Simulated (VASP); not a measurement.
# BaTiO3 (R3m) in VASP: single point with PBE

Aim: the single point of BaTiO3 with PBE.

All numbers are computed with VASP 6.6.1; they aren't measurements. Logs are shortened: lines on timing, memory, paths and dates and some standing lists are left out, and cuts for length are marked.

## (1) The cell of the first run

It takes space group R3m (No. 160, trigonal). Conventional cell: a = 5.655 Å, b = 5.655 Å, c = 6.955 Å, α = 90.00°, β = 90.00°, γ = 120.00°. Ba (site symmetry 3m) has 12 O at 2.79 to 2.89 Å and 8 Ti at 3.37 to 3.59 Å within 3.7 Å. Ti (site symmetry 3m) has 6 O at 1.87 to 2.14 Å within 2.5 Å. O (site symmetry m) has 2 Ti at 1.87 to 2.14 Å within 2.5 Å.

## (2) Single point, PBE

POSCAR reads:

```
BaTiO3
1.0
    2.8273666084      1.6323808724      2.3183934932
   -2.8273666084      1.6323808724      2.3183934932
    0.0000000000     -3.2647617449      2.3183934932
Ba Ti O
1 1 3
Direct
    0.0000000000      0.0000000000      0.0000000000
    0.4845000000      0.4845000000      0.4845000000
    0.5086000000      0.0175000000      0.5086000000
    0.0175000000      0.5086000000      0.5086000000
    0.5086000000      0.5086000000      0.0175000000
```

INCAR.step1 reads:

```
SYSTEM = BaTiO3
ALGO = Normal
EDIFF = 1E-6
ENCUT = 1000
GGA = PE
GGA_COMPAT = .False.
ISIF = 2
ISMEAR = -1
LASPH = .True.
LCHARG = .True.
LMAXMIX = 4
LORBIT = 11
LREAL = .False.
LWAVE = .False.
NBANDS = 28
NEDOS = 2001
NELM = 120
PREC = Accurate
SIGMA = 0.05
```

KPOINTS.step1 reads:

```
k-points
0
Gamma
  7 7 7
  0 0 0
```

INCAR.step2 reads:

```
SYSTEM = BaTiO3
ALGO = Normal
EDIFF = 1E-6
ENCUT = 1000
GGA = PE
GGA_COMPAT = .False.
ICHARG = 11
ISIF = 2
ISMEAR = -5
LASPH = .True.
LCHARG = .False.
LMAXMIX = 4
LORBIT = 11
LREAL = .False.
LWAVE = .False.
NBANDS = 28
NEDOS = 2001
NELM = 120
PREC = Accurate
SIGMA = 0.05
```

KPOINTS.step2 reads:

```
k-points
0
Gamma
  11 11 11
  0 0 0
```

Potentials or basis: VASP PAW PBE potentials, release 64 (Ba_sv, Ti_sv, O_h).

Launch:

```bash
cat potpaw_PBE.64/Ba_sv/POTCAR potpaw_PBE.64/Ti_sv/POTCAR potpaw_PBE.64/O_h/POTCAR > POTCAR
cp INCAR.step1 INCAR
cp KPOINTS.step1 KPOINTS
mpirun -np 1 vasp_std > vasp.out
cp INCAR.step2 INCAR
cp KPOINTS.step2 KPOINTS
mpirun -np 1 vasp_std > vasp.out
```

OUTCAR:

```text
SYSTEM = BaTiO3
   EDIFF = 1E-6
   ENCUT = 1000
   GGA = PE
   ICHARG = 11
   ISIF = 2
   ISMEAR = -5
   LASPH = .True.
   LORBIT = 11
   LREAL = .False.
   NELM = 120
   PREC = Accurate

 ion  position               nearest neighbor table
   1  0.000  0.000  0.000-   5 2.79   4 2.79   3 2.79   4 2.83   3 2.83   4 2.83   3 2.83   5 2.83
                             5 2.83   5 2.89   4 2.89   3 2.89   2 3.37   2 3.43   2 3.43   2 3.43
   2  0.484  0.484  0.484-   3 1.87   4 1.87   5 1.87   3 2.14   4 2.14   5 2.14   1 3.37   1 3.43
                             1 3.43   1 3.43   1 3.50   1 3.50   1 3.50   1 3.59
   3  0.509  0.017  0.509-   2 1.87   2 2.14   1 2.79   1 2.83   1 2.83   1 2.89
   4  0.017  0.509  0.509-   2 1.87   2 2.14   1 2.79   1 2.83   1 2.83   1 2.89
   5  0.509  0.509  0.017-   2 1.87   2 2.14   1 2.79   1 2.83   1 2.83   1 2.89

  LATTYP: Found a trigonal (rhomboedric) cell.
 ALAT       =     4.0042000000
 COS(alpha) =     0.0028448828

  Lattice vectors:

 A1 = (   2.8273666084,   1.6323808724,   2.3183934932)
 A2 = (  -2.8273666084,   1.6323808724,   2.3183934932)
 A3 = (   0.0000000000,  -3.2647617449,   2.3183934932)

Analysis of symmetry for initial positions (statically):
=====================================================================
 Subroutine PRICEL returns:
 Original cell was already a primitive cell.

 Routine SETGRP: Setting up the symmetry group for a
 trigonal (rhombohedral) supercell.

 Subroutine GETGRP returns: Found  6 space group operations
 (whereof  6 operations were pure point group operations)
 out of a pool of 12 trial point group operations.

The static configuration has the point symmetry C_3v.

Analysis of symmetry for dynamics (positions and initial velocities):
=====================================================================
 Subroutine PRICEL returns:
 Original cell was already a primitive cell.

 Routine SETGRP: Setting up the symmetry group for a
 trigonal (rhombohedral) supercell.

 Subroutine GETGRP returns: Found  6 space group operations
 (whereof  6 operations were pure point group operations)
 out of a pool of 12 trial point group operations.

The dynamic configuration has the point symmetry C_3v.

 Subroutine INISYM returns: Found  6 space group operations
 (whereof  6 operations are pure point group operations),
 and found     1 'primitive' translations

----------------------------------------------------------------------------------------

[... 112 lines left out ...]
   NUPDOWN=      -1.0000    fix difference up-down
   EMIN   =  10.00;   EMAX   =-10.00  energy-range for DOS
   EFERMI =   0.00;   METHOD = LEGACY
   ISMEAR =    -5;   SIGMA  =   0.05  broadening in eV -4-tet -1-fermi 0-gaus
   EFERMI_NEDOS =   21; number of points for ismear=-14 and -15
   IALGO  =     38    algorithm
   IMIX   =      4    mixing-type and parameters
     AMIX     =   0.40;   BMIX     =  1.00
     AMIX_MAG =   1.60;   BMIX_MAG =  1.00
  volume/ion in A,a.u.               =      12.84        86.65
  Fermi-wavevector in a.u.,A,eV,Ry     =   1.398237  2.642285 26.600301  1.955067
  Thomas-Fermi vector in A             =   2.521415
   LORBIT       =     11    0 simple, 1 ext, 2 COOP (PROOUT), +10 PAW based schemes
   GGA     = PE    functional components
   LHFCALC =     F    Hartree Fock is set to
   AEXX    =    0.0000 exact exchange contribution
   IVDW    =     0    specifies the selected vdW correction
   LEPSILON=     F    determine dielectric tensor
   LRPA    =     F    only Hartree local field effects (RPA)
 non-spin polarized calculation
 Fermi weights with tetrahedron method with Bloechl corrections
  energy-cutoff  :     1000.00
  volume of cell :       64.20
 maximum number of plane-waves:      4654
 NGX is ok and might be reduce to    42

 number of electron      40.0000003 magnetization

 Free energy of the ion-electron system (eV)
  ---------------------------------------------------
  ext. energy  EPLUGINS =         0.00000000
  ---------------------------------------------------
  free energy    TOTEN  =       -40.02003599 eV

  energy without entropy =      -40.02003599  energy(sigma->0) =      -40.02003599

 E-fermi :   4.1078     XC(G=0): -11.2387

 val. band max:        4.0999322310   @ k =   0.4545   0.4545   0.4545
 cond. band min:       6.5089450514   @ k =   0.0000   0.0000   0.0000
 fundamental gap:      2.4090128204
 Fermi energy:         4.1077783632

 k-point     1 :       0.0000    0.0000    0.0000
  band No.  band energies     occupation
      1     -52.1628      2.00000
      2     -28.4187      2.00000
      3     -28.4187      2.00000
      4     -28.4177      2.00000
      5     -20.6794      2.00000
      6     -12.7003      2.00000
[... 733 lines left out ...]
     27      10.4284      0.00000
     28      12.4738      0.00000

 [... further k-points ...]

------------------------ aborting loop because EDIFF is reached ----------------------------------------

  FORCE on cell =-STRESS in cart. coord.  units (eV):
  Direction    XX          YY          ZZ          XY          YZ          ZX
  --------------------------------------------------------------------------------------
  -------------------------------------------------------------------------------------
  Total        2.7802204      2.7802204      2.6876779      0.0000000     -0.0000000      0.0000000
  in kB       69.3821544     69.3821544     67.0726990      0.0000000     -0.0000000      0.0000000
  external PRESSURE =      68.6123360 kB  Pullay stress =       0.0000000 kB

 VOLUME and BASIS-vectors are now :
 -----------------------------------------------------------------------------
  energy-cutoff  :     1000.00
  volume of cell :       64.20
      direct lattice vectors                 reciprocal lattice vectors
     2.827366608  1.632380872  2.318393493     0.176843002  0.102100355  0.143777721
    -2.827366608  1.632380872  2.318393493    -0.176843002  0.102100355  0.143777721
     0.000000000 -3.264761745  2.318393493     0.000000000 -0.204200710  0.143777721

 POSITION                                       TOTAL-FORCE (eV/Angst)
 -----------------------------------------------------------------------------------
      0.00000      0.00000      0.00000        -0.000000      0.000000     -0.113717
      0.00000     -0.00000      3.36978        -0.000000     -0.000000      0.176482
      1.38852     -0.80166      2.39884         0.119975     -0.069268     -0.020922
     -1.38852     -0.80166      2.39884        -0.119975     -0.069268     -0.020922
      0.00000      1.60332      2.39884        -0.000000      0.138535     -0.020922
 -----------------------------------------------------------------------------------
    total drift:                                0.000000      0.000003     -0.001650

  FREE ENERGIE OF THE ION-ELECTRON SYSTEM (eV)
  ---------------------------------------------------
  free  energy   TOTEN  =       -40.0200359898 eV

  energy  without entropy=      -40.0200359898  energy(sigma->0) =      -40.02003599

 total charge

# of ion       s       p       d       tot
------------------------------------------
    1        2.008   5.653   0.329   7.989
    2        2.224   6.280   1.793  10.297
    3        1.043   2.329   0.000   3.372
    4        1.043   2.329   0.000   3.372
    5        1.043   2.329   0.000   3.372
--------------------------------------------------
tot          7.361  18.920   2.121  28.402
```

OUTCAR.step1:

```text
SYSTEM = BaTiO3
   EDIFF = 1E-6
   ENCUT = 1000
   GGA = PE
   ISIF = 2
   ISMEAR = -1
   LASPH = .True.
   LORBIT = 11
   LREAL = .False.
   NELM = 120
   PREC = Accurate
[... 981 lines left out ...]

  FREE ENERGIE OF THE ION-ELECTRON SYSTEM (eV)
  ---------------------------------------------------
  free  energy   TOTEN  =       -40.0200731291 eV

  energy  without entropy=      -40.0200731290  energy(sigma->0) =      -40.02007313

 total charge

# of ion       s       p       d       tot
------------------------------------------
    1        2.008   5.653   0.329   7.989
    2        2.224   6.280   1.792  10.297
    3        1.043   2.329   0.000   3.372
    4        1.043   2.329   0.000   3.372
    5        1.043   2.329   0.000   3.372
--------------------------------------------------
tot          7.361  18.920   2.121  28.402
```

Run time: 12 min. Hardware: 1 thread of Intel Xeon Platinum 8259CL at 2.50GHz (Skylake/Cascade Lake), shared host; peak memory 0.76 GiB.

Results:

```
Valence electrons inside the program's atomic spheres : Ba 7.99; Ti 10.30; O 3.37
```

Caveat: spin-orbit coupling is left out, which moves the levels of the heavy elements.
